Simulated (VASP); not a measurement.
# HoGe2 (P1) in VASP: single point with PBE

Aim: the single point of HoGe2 with PBE.

Everything below comes from runs of VASP 6.6.1. Logs are shortened: lines on timing, memory, paths and dates and some standing lists are left out, and cuts for length are marked.

## 1. The cell of the first run

The typed cell holds 3 atoms: a = 4.031 Å, b = 4.030 Å, c = 4.337 Å, α = 90.01°, β = 90.00°, γ = 59.99°.

## 2. Single point, PBE, collinear spin, ferromagnetic start

File INCAR:

```
PREC     = Accurate       # precision mode
ENCUT    = 520            # plane-wave cutoff, eV
EDIFF    = 1E-6           # SCF threshold, eV
ISMEAR   = -1             # smearing method
SIGMA    = 0.1            # smearing width, eV
LREAL    = F              # projectors in reciprocal space
LASPH    = T              # aspherical terms in the spheres
NELM     = 150            # most SCF steps
ALGO     = Normal         # electronic algorithm
ISIF     = 2              # what is computed and relaxed
LWAVE    = F              # write WAVECAR
LCHARG   = F              # write CHGCAR
ISPIN    = 2              # spin polarisation
MAGMOM   = 0 0 4          # initial moments
LORBIT   = 11             # projections on sites
LMAXMIX  = 6              # l up to which the mixer works
GGA      = PE             # functional
NBANDS   = 36             # bands
```

File KPOINTS:

```
Automatic mesh
0
Gamma
  5 5 4
  0 0 0.5
```

File POSCAR:

```
HoGe2
1.0
    2.0152010000      3.4906940000     -0.0000500000
   -2.0146600000      3.4903810000     -0.0002450000
    0.0002100000     -0.0001840000      4.3372750000
Ge Ho
2 1
Direct
    0.3436280000      0.3320430000      0.4852490000
    0.6565520000      0.7026530000      0.5186060000
    0.9996520000      0.9790490000      0.0207270000
```

Potentials or basis: VASP PAW PBE potentials, release 64 (Ge_d, Ho).

Command:

```sh
$ cat potpaw_PBE.64/Ge_d/POTCAR potpaw_PBE.64/Ho/POTCAR > POTCAR
$ mpirun -np 1 vasp_std > vasp.out
```

OUTCAR:

```text
PREC = Accurate
   ENCUT = 520
   EDIFF = 1E-6
   ISMEAR = -1
   LREAL = F
   LASPH = T
   NELM = 150
   ISIF = 2
   ISPIN = 2
   LORBIT = 11
   GGA = PE

 ion  position               nearest neighbor table
   1  0.344  0.332  0.485-   2 2.20   2 2.39   2 2.40   3 3.03   3 3.05   3 3.16   3 3.24   3 3.26
                             3 3.36
   2  0.657  0.703  0.519-   1 2.20   1 2.39   1 2.40   3 3.06   3 3.07   3 3.16   3 3.17   3 3.32
                             3 3.34
   3  1.000  0.979  0.021-   1 3.03   1 3.05   2 3.06   2 3.07   2 3.16   1 3.16   2 3.17   1 3.24
                             1 3.26   2 3.32   2 3.34   1 3.36

  LATTYP: Found a triclinic cell.
 ALAT       =     4.0300886468
 B/A-ratio  =     1.0001343734
 C/A-ratio  =     1.0762232271
 COS(alpha) =     0.0000249377
 COS(beta)  =     0.0001217385
 COS(gamma) =     0.5001236601

  Lattice vectors:

 A1 = (  -2.0146600000,   3.4903810000,  -0.0002450000)
 A2 = (   2.0152010000,   3.4906940000,  -0.0000500000)
 A3 = (  -0.0002100000,   0.0001840000,  -4.3372750000)

Analysis of symmetry for initial positions (statically):
=====================================================================
 Subroutine PRICEL returns:
 Original cell was already a primitive cell.

 Routine SETGRP: Setting up the symmetry group for a
 triclinic supercell.

 Subroutine GETGRP returns: Found  1 space group operations
 (whereof  1 operations were pure point group operations)
 out of a pool of  2 trial point group operations.

The static configuration has the point symmetry C_1 .

Analysis of symmetry for dynamics (positions and initial velocities):
=====================================================================
 Subroutine PRICEL returns:
 Original cell was already a primitive cell.

 Routine SETGRP: Setting up the symmetry group for a
 triclinic supercell.

 Subroutine GETGRP returns: Found  1 space group operations
 (whereof  1 operations were pure point group operations)
 out of a pool of  2 trial point group operations.

The dynamic configuration has the point symmetry C_1 .

Analysis of structural, dynamic, and magnetic symmetry:
=====================================================================
 Subroutine PRICEL returns:
 Original cell was already a primitive cell.

 Routine SETGRP: Setting up the symmetry group for a
 triclinic supercell.

 Subroutine GETGRP returns: Found  1 space group operations
 (whereof  1 operations were pure point group operations)
 out of a pool of  2 trial point group operations.

The overall configuration has the point symmetry C_1 .

 Subroutine INISYM returns: Found  1 space group operations
 (whereof  1 operations are pure point group operations),
 and found     1 'primitive' translations

----------------------------------------------------------------------------------------

                                     Primitive cell

  volume of cell :      61.0098

  direct lattice vectors                    reciprocal lattice vectors
     2.015201000  3.490694000 -0.000050000     0.248136393  0.143225185 -0.000005938
    -2.014660000  3.490381000 -0.000245000    -0.248158645  0.143263646  0.000018093
     0.000210000 -0.000184000  4.337275000    -0.000011157  0.000009744  0.230559511

  length of vectors
     4.030630183  4.030088647  4.337275009     0.286505014  0.286543515  0.230559512

  position of ions in fractional coordinates (direct lattice)
     0.343628000  0.332043000  0.485249000
     0.656552000  0.702653000  0.518606000
     0.999652000  0.979049000  0.020727000

  ion indices of the primitive-cell ions
   primitive index   ion index
                 1           1
                 2           2
                 3           3

----------------------------------------------------------------------------------------

 KPOINTS: Automatic mesh

Automatic generation of k-mesh.
 Grid dimensions read from file:
 generate k-points for:    5    5    4

 Generating k-lattice:

  Cartesian coordinates                     Fractional coordinates (reciprocal lattice)
     0.049627279  0.028645037 -0.000001188     0.200000000  0.000000000 -0.000000000
    -0.049631729  0.028652729  0.000003619     0.000000000  0.200000000  0.000000000
    -0.000002789  0.000002436  0.057639878     0.000000000  0.000000000  0.250000000

  Length of vectors
     0.057301003  0.057308703  0.057639878

  Shift w.r.t. Gamma in fractional coordinates (k-lattice)
     0.000000000  0.000000000  0.500000000

 Subroutine IBZKPT returns following result:
 ===========================================

 Found     50 irreducible k-points:

 Following reciprocal coordinates:
            Coordinates               Weight
  0.000000 -0.000000  0.125000      2.000000
  0.200000 -0.000000  0.125000      2.000000
  0.400000 -0.000000  0.125000      2.000000
 -0.400000  0.000000  0.125000      2.000000
 -0.200000  0.000000  0.125000      2.000000
  0.000000  0.200000  0.125000      2.000000
[... 16 lines left out ...]
  0.400000 -0.200000  0.125000      2.000000
 -0.400000 -0.200000  0.125000      2.000000
 [... further k-points ...]
   k-points           NKPTS =     50   k-points in BZ     NKDIM =     50   number of bands    NBANDS=     36
   number of dos      NEDOS =    301   number of ions     NIONS =      3
   total plane-waves  NPLWV =  28800
   dimension x,y,z NGX =    30 NGY =   30 NGZ =   32
   dimension x,y,z NGXF=    60 NGYF=   60 NGZF=   64
   ions per type =               2   1
   NGX,Y,Z   is equivalent  to a cutoff of  12.37, 12.38, 12.27 a.u.
   NGXF,Y,Z  is equivalent  to a cutoff of  24.75, 24.75, 24.53 a.u.
 SYSTEM =  unknown system
   PREC   = accura    normal or accurate (medium, high low for compatibility)
   ISTART =      0    job   : 0-new  1-cont  2-samecut
   ICHARG =      2    charge: 1-file 2-atom 10-const
   ISPIN  =      2    spin polarized calculation?
   LNONCOLLINEAR =      F non collinear calculations
   LSORBIT =      F    spin-orbit coupling
   LASPH  =      T    aspherical Exc in radial PAW
   ENCUT  =  520.0 eV  38.22 Ry    6.18 a.u.   7.49  7.49  8.06*2*pi/ulx,y,z
   NELM   =    150;   NELMIN=  2; NELMDL= -5     # of ELM steps
   EDIFF  = 0.1E-05   stopping-criterion for ELM
   LREAL  =      F    real-space projection
   EDIFFG = 0.1E-04   stopping-criterion for IOM
   NSW    =      0    number of steps for IOM
   IBRION =     -1    ionic relax: 0-MD 1-quasi-New 2-CG
   NFREE  =      0    steps in history (QN), initial steepest desc. (CG)
   ISIF   =      2    stress and relaxation
   ISYM   =      2    0-nonsym 1-usesym 2-fastsym
   POTIM  = 0.5000    time-step for ionic-motion
   TEBEG  =    0.0;   TEEND  =   0.0 temperature during run
   PSTRESS=    0.0 pullay stress
   NELECT =      49.0000    total number of electrons
   NUPDOWN=      -1.0000    fix difference up-down
   EMIN   =  10.00;   EMAX   =-10.00  energy-range for DOS
   EFERMI =   0.00;   METHOD = LEGACY
   ISMEAR =    -1;   SIGMA  =   0.10  broadening in eV -4-tet -1-fermi 0-gaus
   EFERMI_NEDOS =   21; number of points for ismear=-14 and -15
   IALGO  =     38    algorithm
   IMIX   =      4    mixing-type and parameters
     AMIX     =   0.40;   BMIX     =  1.00
     AMIX_MAG =   1.60;   BMIX_MAG =  1.00
  volume/ion in A,a.u.               =      20.34       137.24
  Fermi-wavevector in a.u.,A,eV,Ry     =   1.521740  2.875671 31.506905  2.315692
  Thomas-Fermi vector in A             =   2.630414
   LORBIT       =     11    0 simple, 1 ext, 2 COOP (PROOUT), +10 PAW based schemes
   GGA     = PE    functional components
   LHFCALC =     F    Hartree Fock is set to
   AEXX    =    0.0000 exact exchange contribution
   IVDW    =     0    specifies the selected vdW correction
   LEPSILON=     F    determine dielectric tensor
   LRPA    =     F    only Hartree local field effects (RPA)
 spin polarized calculation
  energy-cutoff  :      520.00
  volume of cell :       61.01
 maximum number of plane-waves:      1660
 NGX is ok and might be reduce to    30
   NGX = 15   NGY = 15   NGZ = 17

 number of electron      48.9999996 magnetization       3.3989695

 Free energy of the ion-electron system (eV)
  ---------------------------------------------------
  ext. energy  EPLUGINS =         0.00000000
  ---------------------------------------------------
  free energy    TOTEN  =       -16.50987017 eV

  energy without entropy =      -16.39086628  energy(sigma->0) =      -16.45036822

 E-fermi :   6.0132     XC(G=0): -11.2482

 val. band max:        6.0126551904   @ k =   0.0000   0.4000   0.3750
 cond. band min:       6.0239985005   @ k =  -0.0000  -0.4000   0.3750
 fundamental gap:      0.0113433101
 Fermi energy:         6.0131867299

 spin component 1

 k-point     1 :       0.0000   -0.0000    0.1250
  band No.  band energies     occupation
      1     -42.1142      1.00000
      2     -19.2433      1.00000
      3     -19.0883      1.00000
      4     -19.0764      1.00000
      5     -19.0389      1.00000
      6     -19.0210      1.00000
[... 28 lines left out ...]
     35      11.2092      0.00000
     36      15.7422      0.00000
[... 866 lines left out ...]
      6     -18.9626      1.00000
[... 28 lines left out ...]
     35      14.0847      0.00000
     36      15.0363      0.00000

 [... further k-points ...]

 spin component 2

 k-point     1 :       0.0000   -0.0000    0.1250
  band No.  band energies     occupation
      1     -40.5706      1.00000
      2     -19.2450      1.00000
      3     -19.0895      1.00000
      4     -19.0792      1.00000
      5     -19.0421      1.00000
      6     -19.0222      1.00000
[... 28 lines left out ...]
     35      11.2286      0.00000
     36      15.8528      0.00000
[... 866 lines left out ...]
      6     -18.9653      1.00000
[... 28 lines left out ...]
     35      14.1400      0.00000
     36      15.3573      0.00000

 [... further k-points ...]

------------------------ aborting loop because EDIFF is reached ----------------------------------------

  FORCE on cell =-STRESS in cart. coord.  units (eV):
  Direction    XX          YY          ZZ          XY          YZ          ZX
  --------------------------------------------------------------------------------------
  -------------------------------------------------------------------------------------
  Total        7.3647487      5.3916661     -0.1884627     -1.8243521     -0.2837781      0.2122509
  in kB      193.4056639    141.5905410     -4.9492180    -47.9093111     -7.4522962      5.5739220
  external PRESSURE =     110.0156623 kB  Pullay stress =       0.0000000 kB

 VOLUME and BASIS-vectors are now :
 -----------------------------------------------------------------------------
  energy-cutoff  :      520.00
  volume of cell :       61.01
      direct lattice vectors                 reciprocal lattice vectors
     2.015201000  3.490694000 -0.000050000     0.248136393  0.143225185 -0.000005938
    -2.014660000  3.490381000 -0.000245000    -0.248158645  0.143263646  0.000018093
     0.000210000 -0.000184000  4.337275000    -0.000011157  0.000009744  0.230559511

 POSITION                                       TOTAL-FORCE (eV/Angst)
 -----------------------------------------------------------------------------------
      0.02363      2.35837      2.10456        -1.730941      0.791844     -0.142260
     -0.09241      4.74425      2.24913         1.895286     -1.194075      0.723365
      0.04205      6.90673      0.08961        -0.164345      0.402231     -0.581105
 -----------------------------------------------------------------------------------
    total drift:                               -0.000631      0.001314      0.001887

  FREE ENERGIE OF THE ION-ELECTRON SYSTEM (eV)
  ---------------------------------------------------
  free  energy   TOTEN  =       -16.5098701677 eV

  energy  without entropy=      -16.3908662798  energy(sigma->0) =      -16.45036822

 total charge

# of ion       s       p       d       f       tot
--------------------------------------------------
    1        1.151   1.357  10.071   0.000  12.580
    2        1.150   1.359  10.071   0.000  12.580
    3        2.044   5.731   0.434  10.366  18.576
--------------------------------------------------
tot          4.345   8.448  20.576  10.366  43.735

 magnetization (x)

# of ion       s       p       d       f       tot
--------------------------------------------------
    1       -0.000  -0.011  -0.002   0.000  -0.013
    2       -0.000  -0.012  -0.001   0.000  -0.013
    3        0.001  -0.029   0.019   3.410   3.400
--------------------------------------------------
tot          0.000  -0.052   0.017   3.410   3.374
```

Run time: 10 min. Hardware: 1 thread of AMD EPYC 7R13 (Zen 3), shared host; peak memory 0.3 GiB.

Results:

* Free energy: -16.5099 eV
* Pressure: 11.0 GPa
* Largest force: 2.354 eV/Å
* Net moment: 3.40 μB per cell
* Site moments: Ge -0.01; Ho +3.40 μB
* Valence electrons inside the program's atomic spheres: Ge 12.58; Ho 18.58

Forces in eV/Å, atoms in the order of the input:
```
Ge  -1.731  0.792 -0.142
Ge   1.895 -1.194  0.723
Ho  -0.164  0.402 -0.581
```

Levels at points of the mesh, in eV from the Fermi level:
Spin up:
```tsv
k point	band 24	band 25	band 26	band 27	band 28	band 29
(0.00, 0.00, 0.12)	-2.08	-2.02	-1.49	-0.36	1.04	1.84
```
Spin down:
| k point | band 19 | band 20 | band 21 | band 22 | band 23 | band 24 | band 25 | band 26 | band 27 | band 28 |
| --- | --- | --- | --- | --- | --- | --- | --- | --- | --- | --- |
| (0.00, 0.00, 0.12) | -1.80 | -0.55 | -0.45 | -0.33 | -0.30 | -0.09 | 0.80 | 0.90 | 1.07 | 1.30 |

Caveat: the k points lie up to 0.36 Å⁻¹ apart; the magnetic or orbital state may not be the lowest; spin-orbit coupling is left out, which moves the levels of the heavy elements; semilocal functionals describe open f shells poorly, which spoils levels, moments and volumes; forces of over 1 eV/Å act on the atoms, so gaps and moduli don't describe the material at rest. The state reached can hang on the start; a lower one may exist.
